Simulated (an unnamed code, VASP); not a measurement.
**One calculation of Pd, two programs**

```
Pd
1.0
     0.00000    1.97305    1.97305
     1.97305    0.00000    1.97305
     1.97305    1.97305    0.00000
Pd
1
Direct
  0.00000 0.00000 0.00000
```

Alike in both runs: functional PBE; k mesh 19 × 19 × 19; occupations fermi-dirac, width 0.1 eV; no spin polarisation.

The unnamed code relaxed the structure, and its values are those at the end. VASP's run is a single point on that final structure, the one shown.

|  | VASP | unnamed code |
| --- | --- | --- |
| version | VASP 6.6.1 | unnamed code |
| potentials or method | VASP PAW PBE potentials, release 64 (Pd) | PAW with the unnamed code's default frozen-core files, scalar-relativistic |
| plane-wave cutoff (eV) | 500 | 420 |
| valence electrons in the cell | 10 | 18 |

The unnamed code gave:

* pressure (GPa): 0.0

Question: What did VASP give for the same quantities?

Answer: Pressure (GPa): -0.2.

VASP's potentials hold 10 valence electrons a cell and the unnamed code's 18, so a difference there can come from the potentials and not from the codes.

How long it took:

|  | unnamed code | VASP |
| --- | --- | --- |
| wall time | 3.8 s | not given |
| run on | 1 thread | 1 core |
| processor | Intel Xeon 6975P-C (Granite Rapids) | Intel Xeon 8259CL |
| launch command | `dft run input.yaml --threads 1 --pin off --max-ram 3584MiB --backend cpu --events-out ev --progress --plain --runs-dir out` | `mpirun -np 1 vasp_std > vasp.out` |

Each time is that of a single run on a shared host, so it is rough. The unnamed code's time covers its whole relaxation, of 4 steps. The unnamed code was a development build. These times show the scale of the cost.
